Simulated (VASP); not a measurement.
Runs of VASP 6.6.1 on CaO. The structure is that of space group Fm-3m (No. 225), or close to it. The cells are those of the table. 

| level | potentials or basis | cell | k mesh | cutoff (eV) | grid for exact exchange (PRECFOCK) | share of exact exchange | screening parameter | gap on the mesh (eV) | pressure (GPa) |
| --- | --- | --- | --- | --- | --- | --- | --- | --- | --- |
| r2SCAN | VASP PAW PBE potentials, release 64 (Ca_sv, O_h) | a = 3.415 Å, angles 60.0°, 2 atoms | 10 × 10 × 10 | 1480 | - | - | - | 4.20 | (b) |
| HSE06 | VASP PAW PBE potentials, release 64 (Ca_sv, O) | a = 3.560 Å, angles 60.0°, 2 atoms | 6 × 6 × 6 | 520 | Normal | 0.25 | 0.2079 1/Å | 5.09 | (a) |
| r2SCAN | VASP PAW PBE potentials, release 64 (Ca_sv, O_h) | a = 3.391 Å, angles 60.0°, 2 atoms | 10 × 10 × 10 | 1480 | - | - | - | 4.19 | 1.0 |
| HSE06 | VASP PAW PBE potentials, release 64 (Ca_sv, O) | a = 3.454, b = 3.391 Å, angles 60.6, 58.8, 60.6°, 2 atoms | 6 × 6 × 6 | 520 | Normal | 0.25 | 0.2079 1/Å | 5.25 | -2.7 |

Alike in all rows: task single point; no spin polarisation; smearing gaussian 0.01 eV.

Fill in the values left out.

(a) -11.8; (b) -1.5.

Caveats: the PAW data sets were made with another functional, which shifts forces and pressure a little; the cell stands under tension (at least some runs).

A k mesh can miss the band edges.

Wall-clock times with 2 atoms in the input: r2SCAN single point (2 runs), 4.9 to 7.4 min each; HSE06 single point (2 runs), 21 to 70 min each. They ran on one MPI rank of various AMD EPYC and Intel Xeon processors. Launch command: `mpirun -np 1 vasp_std > vasp.out`. This isn't a like-for-like benchmark. The hosts were shared with other jobs, which can slow a run.
